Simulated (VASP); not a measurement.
# ZnSe (F-43m) in VASP: G0W0 quasiparticle levels with PBE

Aim: the G0W0 quasiparticle levels of ZnSe with PBE.

Program: VASP 6.6.1. These are calculated values, not measurements. Logs are shortened: lines on timing, memory, paths and dates and some standing lists are left out, and cuts for length are marked.

## (1) The cell of the first run

It takes space group F-43m (No. 216, cubic). The conventional cell has a = 5.665 Å, b = 5.665 Å, c = 5.665 Å, α = 90.00°, β = 90.00°, γ = 90.00°. Zn (site symmetry -43m) has 4 Se at 2.45 Å within 3.2 Å. Within 3.2 Å of Se (site symmetry -43m) lie 4 Zn at 2.45 Å.

## (2) G0W0 quasiparticle levels, PBE

POSCAR

```
ZnSe
1.0
    0.0000000000      2.8324206844      2.8324206844
    2.8324206844      0.0000000000      2.8324206844
    2.8324206844      2.8324206844      0.0000000000
Zn Se
1 1
Direct
    0.0000000000      0.0000000000      0.0000000000
    0.2500000000      0.2500000000      0.2500000000
```

INCAR.step1

```
SYSTEM = ZnSe
PREC = Accurate ; ENCUT = 500
EDIFF = 1E-8 ; ISMEAR = 0
SIGMA = 0.01 ; LREAL = .FALSE.
LASPH = .TRUE. ; NELM = 100
ALGO = Normal ; LWAVE = .TRUE.
LCHARG = .FALSE. ; GGA = PE
```

INCAR.step2

```
SYSTEM = ZnSe
PREC = Accurate ; ENCUT = 500
EDIFF = 1E-8 ; ISMEAR = 0
SIGMA = 0.01 ; LREAL = .FALSE.
LASPH = .TRUE. ; NELM = 1
ALGO = Exact ; LWAVE = .TRUE.
LCHARG = .FALSE. ; GGA = PE
NBANDS = 258 ; LOPTICS = .TRUE.
ISTART = 1
```

INCAR.step3

```
SYSTEM = ZnSe
PREC = Accurate ; ENCUT = 500
EDIFF = 1E-8 ; ISMEAR = 0
SIGMA = 0.01 ; LREAL = .FALSE.
LASPH = .TRUE. ; ALGO = EVGW0
LWAVE = .FALSE. ; LCHARG = .FALSE.
GGA = PE ; NELMGW = 1
NBANDS = 258 ; ENCUTGW = 180.0
NOMEGA = 96 ; PRECFOCK = Fast
ISTART = 1 ; NBANDSGW = 17
OMEGAMAX = 20
```

KPOINTS

```
regular mesh
0
G
  6 6 6
  0 0 0
```

Potentials or basis: VASP PAW PBE potentials, release 64 (Zn_GW, Se_GW).

Run with:

```bash
cat potpaw_PBE.64/Zn_GW/POTCAR potpaw_PBE.64/Se_GW/POTCAR > POTCAR
cp INCAR.step1 INCAR
mpirun -np 1 vasp_std > vasp.out
cp INCAR.step2 INCAR
mpirun -np 1 vasp_std > vasp.out
cp INCAR.step3 INCAR
mpirun -np 1 vasp_std > vasp.out
```

OUTCAR:

```text
SYSTEM = ZnSe
   PREC = Accurate
   ENCUT = 500
   EDIFF = 1E-8
   ISMEAR = 0
   LREAL = .FALSE.
   LASPH = .TRUE.
   GGA = PE
   NELMGW = 1
   ENCUTGW = 180.0
   PRECFOCK = Fast
   ISTART = 1

 ion  position               nearest neighbor table
   1  0.000  0.000  0.000-   2 2.45   2 2.45   2 2.45   2 2.45
   2  0.250  0.250  0.250-   1 2.45   1 2.45   1 2.45   1 2.45

  LATTYP: Found a face centered cubic cell.
 ALAT       =     5.6648413688

  Lattice vectors:

 A1 = (   0.0000000000,   2.8324206844,   2.8324206844)
 A2 = (   2.8324206844,   0.0000000000,   2.8324206844)
 A3 = (   2.8324206844,   2.8324206844,   0.0000000000)

Analysis of symmetry for initial positions (statically):
=====================================================================
 Subroutine PRICEL returns:
 Original cell was already a primitive cell.

 Routine SETGRP: Setting up the symmetry group for a
 face centered cubic supercell.

 Subroutine GETGRP returns: Found 24 space group operations
 (whereof 24 operations were pure point group operations)
 out of a pool of 48 trial point group operations.

The static configuration has the point symmetry T_d .

Analysis of symmetry for dynamics (positions and initial velocities):
=====================================================================
 Subroutine PRICEL returns:
 Original cell was already a primitive cell.

 Routine SETGRP: Setting up the symmetry group for a
 face centered cubic supercell.

 Subroutine GETGRP returns: Found 24 space group operations
 (whereof 24 operations were pure point group operations)
 out of a pool of 48 trial point group operations.

The dynamic configuration has the point symmetry T_d .

 Subroutine INISYM returns: Found 24 space group operations
 (whereof 24 operations are pure point group operations),
 and found     1 'primitive' translations

----------------------------------------------------------------------------------------

                                     Primitive cell

  volume of cell :      45.4468

  direct lattice vectors                    reciprocal lattice vectors
     0.000000000  2.832420684  2.832420684    -0.176527450  0.176527450  0.176527450
     2.832420684  0.000000000  2.832420684     0.176527450 -0.176527450  0.176527450
     2.832420684  2.832420684  0.000000000     0.176527450  0.176527450 -0.176527450

  length of vectors
     4.005647746  4.005647746  4.005647746     0.305754512  0.305754512  0.305754512

  position of ions in fractional coordinates (direct lattice)
     0.000000000  0.000000000  0.000000000
     0.250000000  0.250000000  0.250000000

  ion indices of the primitive-cell ions
   primitive index   ion index
                 1           1
                 2           2

----------------------------------------------------------------------------------------

 KPOINTS: regular mesh

Automatic generation of k-mesh.
 Grid dimensions read from file:
 generate k-points for:    6    6    6

 Generating k-lattice:

  Cartesian coordinates                     Fractional coordinates (reciprocal lattice)
    -0.029421242  0.029421242  0.029421242     0.166666667  0.000000000  0.000000000
     0.029421242 -0.029421242  0.029421242     0.000000000  0.166666667  0.000000000
     0.029421242  0.029421242 -0.029421242     0.000000000  0.000000000  0.166666667

  Length of vectors
     0.050959085  0.050959085  0.050959085

  Shift w.r.t. Gamma in fractional coordinates (k-lattice)
     0.000000000  0.000000000  0.000000000

 Subroutine IBZKPT returns following result:
 ===========================================

 Found     16 irreducible k-points:

 Following reciprocal coordinates:
            Coordinates               Weight
  0.000000  0.000000  0.000000      1.000000
  0.166667  0.000000  0.000000      8.000000
  0.333333  0.000000  0.000000      8.000000
  0.500000  0.000000  0.000000      4.000000
  0.166667  0.166667  0.000000      6.000000
  0.333333  0.166667  0.000000     24.000000
[... 8 lines left out ...]
 -0.333333  0.333333  0.166667     24.000000
 -0.333333  0.500000  0.166667     12.000000
   k-points           NKPTS =     16   k-points in BZ     NKDIM =    216   number of bands    NBANDS=    258
   number of dos      NEDOS =    301   number of ions     NIONS =      2
   total plane-waves  NPLWV =  27000
   dimension x,y,z NGX =    30 NGY =   30 NGZ =   30
   dimension x,y,z NGXF=    60 NGYF=   60 NGZF=   60
   ions per type =               1   1
   NGX,Y,Z   is equivalent  to a cutoff of  12.45, 12.45, 12.45 a.u.
   NGXF,Y,Z  is equivalent  to a cutoff of  24.90, 24.90, 24.90 a.u.
 SYSTEM =  ZnSe
   PREC   = accura    normal or accurate (medium, high low for compatibility)
   ISTART =      1    job   : 0-new  1-cont  2-samecut
   ICHARG =      0    charge: 1-file 2-atom 10-const
   ISPIN  =      1    spin polarized calculation?
   LNONCOLLINEAR =      F non collinear calculations
   LSORBIT =      F    spin-orbit coupling
   LASPH  =      T    aspherical Exc in radial PAW
   ENCUT  =  500.0 eV  36.75 Ry    6.06 a.u.   7.30  7.30  7.30*2*pi/ulx,y,z
   NELM   =     60;   NELMIN=  2; NELMDL=  0     # of ELM steps
   EDIFF  = 0.1E-07   stopping-criterion for ELM
   LREAL  =      F    real-space projection
   EDIFFG = 0.1E-06   stopping-criterion for IOM
   NSW    =      0    number of steps for IOM
   IBRION =     -1    ionic relax: 0-MD 1-quasi-New 2-CG
   NFREE  =      0    steps in history (QN), initial steepest desc. (CG)
   ISIF   =      0    stress and relaxation
   ISYM   =      3    0-nonsym 1-usesym 2-fastsym
   POTIM  = 0.5000    time-step for ionic-motion
   TEBEG  =    0.0;   TEEND  =   0.0 temperature during run
   PSTRESS=    0.0 pullay stress
   NELECT =      18.0000    total number of electrons
   NUPDOWN=      -1.0000    fix difference up-down
   EMIN   =  10.00;   EMAX   =-10.00  energy-range for DOS
   EFERMI =   0.00;   METHOD = LEGACY
   ISMEAR =     0;   SIGMA  =   0.01  broadening in eV -4-tet -1-fermi 0-gaus
   EFERMI_NEDOS =   21; number of points for ismear=-14 and -15
   IALGO  =     38    algorithm
   IMIX   =      4    mixing-type and parameters
     AMIX     =   0.40;   BMIX     =  1.00
     AMIX_MAG =   1.60;   BMIX_MAG =  1.00
  volume/ion in A,a.u.               =      22.72       153.35
  Fermi-wavevector in a.u.,A,eV,Ry     =   1.202259  2.271939 19.666213  1.445426
  Thomas-Fermi vector in A             =   2.338045
   LORBIT       =      0    0 simple, 1 ext, 2 COOP (PROOUT), +10 PAW based schemes
   GGA     = PE    functional components
   LHFCALC =     T    Hartree Fock is set to
   PRECFOCK=fast      Normal, Fast or Accurate (Low or Medium for compatibility)
   ENCUT4O =  -1.0   cutoff for four orbital integrals eV
   NKREDX  =     1    reduce k-point grid by
   NKREDY  =     1    reduce k-point grid by
   NKREDZ  =     1    reduce k-point grid by
   AEXX    =    1.0000 exact exchange contribution
   HFSCREEN=    0.0000 screening length (either q_TF or 0.3 A-1)
   HFSCREENC=   0.0000 screening length for correlation (either q_TF or 0.3 A-1)
   ENCUTFOCK=  -1.0 apply spherical cutoff to Coloumb kernel
   IVDW    =     0    specifies the selected vdW correction
   LEPSILON=     F    determine dielectric tensor
   LRPA    =     F    only Hartree local field effects (RPA)
   LRPAFORCE           =     F    calculate RPA forces
   ENCUTGW             = 180.0    cutoff for response function in eV
   ENCUTGWSOFT         = 144.0    soft cutoff for Coulomb kernel in GW response function in eV
   ENCUTLF             =  -1.0    cutoff for local field effects
   NELMGW              =     1    number of iterations in solving QP/BSE equation
   NELMHF              =     1    number of iterations in the inner HF iteration
   NKREDLFX            =     1    NKREDLFY  =   1   NKREDLFZ  =   1
 non-spin polarized calculation
 Gauss-broadening in eV      SIGMA  =   0.01
  energy-cutoff  :      500.00
  volume of cell :       45.45
 maximum number of plane-waves:      1167
 NGX is ok and might be reduce to    30
   NGX = 15   NGY = 15   NGZ = 15
 maximum number of plane-waves:       262

 QP shifts <psi_nk| G(iteration)W_0 |psi_nk>: iteration 1
 for sc-GW calculations column KS-energies equals QP-energies in previous step
 and V_xc(KS)=  KS-energies - (<T + V_ion + V_H > + <T+V_H+V_ion>^1  + <V_x>^1)

 k-point   1 :       0.0000    0.0000    0.0000
  band No.  KS-energies  QP-energies   sigma(KS)   V_xc(KS)     V^pw_x(r,r')   Z            occupation Imag(sigma)

      1     -10.6056     -11.1974     -13.2225     -12.3165     -19.8532       0.6532       2.0000       1.0390
      2      -3.8882      -5.4721     -22.0371     -19.6751     -30.8317       0.6706       2.0000       0.1435
      3      -3.8882      -5.4721     -22.0371     -19.6751     -30.8317       0.6706       2.0000       0.1435
      4      -3.8882      -5.4721     -22.0371     -19.6751     -30.8317       0.6706       2.0000       0.1435
      5      -3.5171      -5.1826     -22.9571     -20.4975     -32.0537       0.6772       2.0000       0.1240
      6      -3.5171      -5.1826     -22.9571     -20.4975     -32.0537       0.6772       2.0000       0.1240
[... 9 lines left out ...]
     16      14.1214      14.2929     -10.1068     -10.3345      -5.0229       0.7530       0.0000      -0.2548
     17      15.7144      15.5574      -7.8383      -7.6316      -2.2873       0.7598       0.0000      -0.4779

 k-point   2 :       0.1667    0.0000    0.0000
  band No.  KS-energies  QP-energies   sigma(KS)   V_xc(KS)     V^pw_x(r,r')   Z            occupation Imag(sigma)

      1     -10.4306     -11.0267     -13.3354     -12.4270     -19.8988       0.6561       2.0000       1.0197
      2      -3.8722      -5.4394     -21.7358     -19.4025     -30.3833       0.6716       2.0000       0.1474
      3      -3.8618      -5.4491     -22.0924     -19.7279     -30.9038       0.6713       2.0000       0.1432
      4      -3.8618      -5.4491     -22.0924     -19.7279     -30.9038       0.6713       2.0000       0.1432
      5      -3.5190      -5.1822     -22.9484     -20.4901     -32.0454       0.6766       2.0000       0.1243
      6      -3.5190      -5.1822     -22.9484     -20.4901     -32.0454       0.6766       2.0000       0.1243
[... 9 lines left out ...]
     16      13.6791      13.6570      -7.9385      -7.9092      -2.4610       0.7523       0.0000      -0.2957
     17      15.2319      15.1712      -8.0378      -7.9574      -2.5144       0.7556       0.0000      -0.3922

 k-point   3 :       0.3333    0.0000    0.0000
  band No.  KS-energies  QP-energies   sigma(KS)   V_xc(KS)     V^pw_x(r,r')   Z            occupation Imag(sigma)

      1     -10.0378     -10.6386     -13.6338     -12.7250     -20.0603       0.6612       2.0000       0.9719
      2      -3.8169      -5.4113     -22.1836     -19.8122     -31.0218       0.6723       2.0000       0.1423
      3      -3.8169      -5.4113     -22.1836     -19.8122     -31.0218       0.6723       2.0000       0.1423
      4      -3.7182      -5.2523     -21.1483     -18.8824     -29.4705       0.6771       2.0000       0.1551
      5      -3.5106      -5.1727     -22.9700     -20.5136     -32.0819       0.6766       2.0000       0.1253
      6      -3.5106      -5.1727     -22.9700     -20.5136     -32.0819       0.6766       2.0000       0.1253
[... 9 lines left out ...]
     16      13.7067      13.7983      -9.5164      -9.6378      -4.3326       0.7545       0.0000      -0.2755
     17      18.1280      18.2277      -9.3269      -9.4602      -3.0125       0.7475       0.0000      -0.7007

 k-point   4 :       0.5000    0.0000    0.0000
  band No.  KS-energies  QP-energies   sigma(KS)   V_xc(KS)     V^pw_x(r,r')   Z            occupation Imag(sigma)

      1      -9.8135     -10.4182     -13.8431     -12.9350     -20.2015       0.6659       2.0000       0.9409
      2      -3.8005      -5.3973     -22.2128     -19.8381     -31.0593       0.6724       2.0000       0.1415
      3      -3.8005      -5.3973     -22.2128     -19.8381     -31.0593       0.6724       2.0000       0.1415
      4      -3.4988      -5.1626     -23.0074     -20.5519     -32.1364       0.6776       2.0000       0.1260
      5      -3.4988      -5.1626     -23.0074     -20.5519     -32.1364       0.6776       2.0000       0.1260
      6      -3.3584      -4.9861     -22.8308     -20.4263     -31.8705       0.6770       2.0000       0.1369
[... 205 lines left out ...]
      2      -3.7960      -5.3642     -21.6512     -19.3273     -30.2240       0.6748       2.0000       0.1481
      3      -3.7493      -5.3542     -22.2652     -19.8873     -31.1292       0.6749       2.0000       0.1415
      4      -3.6483      -5.2418     -22.0953     -19.7379     -30.8450       0.6760       2.0000       0.1427
      5      -3.5009      -5.1618     -22.9356     -20.4843     -32.0345       0.6776       2.0000       0.1258
      6      -3.4510      -5.0717     -22.5967     -20.2056     -31.5129       0.6778       2.0000       0.1342
[... 9 lines left out ...]
     16      16.9481      17.1134     -10.2929     -10.5138      -4.1761       0.7484       0.0000      -0.5973
     17      17.6497      17.6121      -8.2969      -8.2475      -2.5346       0.7604       0.0000      -0.5315

 k-point  15 :      -0.3333    0.3333    0.1667
  band No.  KS-energies  QP-energies   sigma(KS)   V_xc(KS)     V^pw_x(r,r')   Z            occupation Imag(sigma)

      1      -9.6117     -10.2211     -14.0146     -13.1100     -20.3191       0.6737       2.0000       0.9189
      2      -3.7756      -5.3673     -21.9749     -19.6191     -30.6977       0.6757       2.0000       0.1440
      3      -3.7202      -5.3289     -22.3642     -19.9809     -31.2642       0.6750       2.0000       0.1409
      4      -3.5532      -5.2014     -22.8166     -20.3776     -31.8964       0.6758       2.0000       0.1313
      5      -3.5236      -5.1707     -22.8099     -20.3717     -31.8502       0.6755       2.0000       0.1279
      6      -3.2736      -4.8892     -22.7652     -20.3890     -31.7052       0.6799       2.0000       0.1378
[... 9 lines left out ...]
     16      16.6637      16.8677     -10.3840     -10.6552      -4.3822       0.7521       0.0000      -0.5660
     17      17.6165      17.5968      -8.5594      -8.5333      -2.6751       0.7569       0.0000      -0.5751

 k-point  16 :      -0.3333    0.5000    0.1667
  band No.  KS-energies  QP-energies   sigma(KS)   V_xc(KS)     V^pw_x(r,r')   Z            occupation Imag(sigma)

      1      -9.5405     -10.1539     -14.0791     -13.1762     -20.3660       0.6793       2.0000       0.9138
      2      -3.7909      -5.3582     -21.5079     -19.1904     -30.0119       0.6763       2.0000       0.1491
      3      -3.6711      -5.2959     -22.6389     -20.2326     -31.6667       0.6752       2.0000       0.1388
      4      -3.5983      -5.2208     -22.5726     -20.1704     -31.5301       0.6754       2.0000       0.1366
      5      -3.5029      -5.1612     -22.9353     -20.4854     -32.0324       0.6769       2.0000       0.1262
      6      -3.2457      -4.8701     -22.8620     -20.4757     -31.8573       0.6807       2.0000       0.1376
[... 9 lines left out ...]
     16      16.8255      16.8299      -9.4100      -9.4159      -3.6025       0.7532       0.0000      -0.5483
     17      17.1889      17.4059      -9.9111     -10.1998      -3.8808       0.7516       0.0000      -0.5589
```

Run time: 30 min. Hardware: 1 thread of AMD EPYC 9R45 (Zen 5), shared host; peak memory 1.6 GiB.

What came out:

- Quasiparticle gap: 2.44 eV
- Least direct quasiparticle gap: 2.44 eV
- Band gap of the starting levels on the mesh: 1.28 eV
- Least direct gap of the starting levels on the mesh: 1.28 eV

Caveat: bands, screening cutoff and mesh are small and nothing is extrapolated, so the quasiparticle values aren't converged.
